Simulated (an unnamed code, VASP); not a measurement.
# Two plane-wave programs on C

File POSCAR:

```
C
1.0
    4.9103179762      0.0000000000      0.0000000000
   -2.4551589881      4.2524601081      0.0000000000
    0.0000000000      0.0000000000     26.1759595177
C
8
Direct
    0.8340813338      0.3347658294      0.7040584805
    0.8340178289      0.8325853329      0.7040584805
    0.3333333333      0.3333333333      0.7079293625
    0.3319008373      0.8326488377      0.7040584805
    0.0014324960      0.1674146671      0.7040584805
    0.0000000000      0.6666666667      0.7079293625
    0.4992519996      0.1673511623      0.7040584805
    0.4993155044      0.6652341706      0.7040584805
```

INCAR.step1

```
  ALGO = Normal
  DIPOL = 0.5 0.5 0.705
  EDIFF = 1E-5
  ENCUT = 580
  GGA = PE
  GGA_COMPAT = F
  IDIPOL = 3
  ISMEAR = 0
  LASPH = T
  LCHARG = F
  LDIPOL = T
  LREAL = F
  LWAVE = T
  NBANDS = 26
  NELM = 120
  NELMDL = -8
  PREC = Accurate
  SIGMA = 0.04
```

Contents of INCAR.step2:

```
  ALGO = Normal
  BPARAM = 11.95
  CPARAM = 0.0093
  DIPOL = 0.5 0.5 0.705
  EDIFF = 1E-6
  ENCUT = 580
  GGA_COMPAT = F
  IDIPOL = 3
  ISIF = 2
  ISMEAR = 0
  ISTART = 1
  IVDW_NL = 2
  LASPH = T
  LCHARG = F
  LDIPOL = T
  LMIXTAU = T
  LREAL = F
  LUSE_VDW = T
  LWAVE = F
  METAGGA = R2SCAN
  NBANDS = 26
  NELM = 120
  PREC = Accurate
  SIGMA = 0.04
```

The input KPOINTS:

```
k-points
0
Gamma
  9 9 1
```

Input for the unnamed code:

```yaml
crystal:
  lattice:
    - [4.9103179762, 0.0, 0.0]
    - [-2.4551589881, 4.2524601081, 0.0]
    - [0.0, 0.0, 26.1759595177]
  atoms:
    - { symbol: C, position: [0.8340813338, 0.3347658294, 0.7040584805] }
    - { symbol: C, position: [0.8340178289, 0.8325853329, 0.7040584805] }
    - { symbol: C, position: [0.3333333333, 0.3333333333, 0.7079293625] }
    - { symbol: C, position: [0.3319008373, 0.8326488377, 0.7040584805] }
    - { symbol: C, position: [0.001432496, 0.1674146671, 0.7040584805] }
    - { symbol: C, position: [0.0, 0.6666666667, 0.7079293625] }
    - { symbol: C, position: [0.4992519996, 0.1673511623, 0.7040584805] }
    - { symbol: C, position: [0.4993155044, 0.6652341706, 0.7040584805] }
basis:
  ecutwfc: 500
kpoints:
  mp_grid: { grid: [9, 9, 1] }
hamiltonian:
  xc: r2scan
  dispersion: rvv10
  pseudopotentials: { kind: paw, paw: { folder: soft_1 } }
scf:
  occupations: { method: gaussian, width: 0.04 }
  n_extra_bands: 8
  max_iter: 160
output:
  forces: true
  eigenvalues: true
  write_density: true
  write_potential: true
  elf: true
  volumetric_format: npy
efield:
  axis: 3
  dipole_correction: true
```

Alike in both runs: task single point; functional r2SCAN; dispersion rVV10; k mesh 9 × 9 × 1; occupations gaussian, width 0.04 eV; no spin polarisation.

|  | VASP | unnamed code |
| --- | --- | --- |
| version | VASP 6.6.1 | unnamed code |
| potentials or method | VASP PAW PBE potentials, release 64 (C) | scalar-relativistic, plane waves, PAW |
| plane-wave cutoff (eV) | 580 | 500 |
| valence electrons in the cell | 32 | 32 |

```tsv
	VASP	unnamed code	unnamed code less VASP
gap on the k mesh at the Fermi level (eV)	none	none	-
rms of the force components (eV/Å)	0.504	0.509	+0.0042
```

VASP's potentials were made for PBE, not for r2SCAN. Atom by atom the forces differ by 0.005 eV/Å (rms over components). A gap of «none» marks a metal or a gap that the smearing closes. The unnamed code's warnings: xc potential rough in thin density.

Cost of the runs:

- unnamed code: 13 s of wall time on 8 threads of an Intel Xeon Platinum 8259CL (Skylake/Cascade Lake), started by `dft run input.yaml --threads 8 --pin off --max-ram 24576MiB --backend cpu --events-out ev --progress --plain --runs-dir out`.

Each time is that of a single run on a host shared with other jobs, which can slow it. A time includes anything else that the run computed. The unnamed code was a development build.
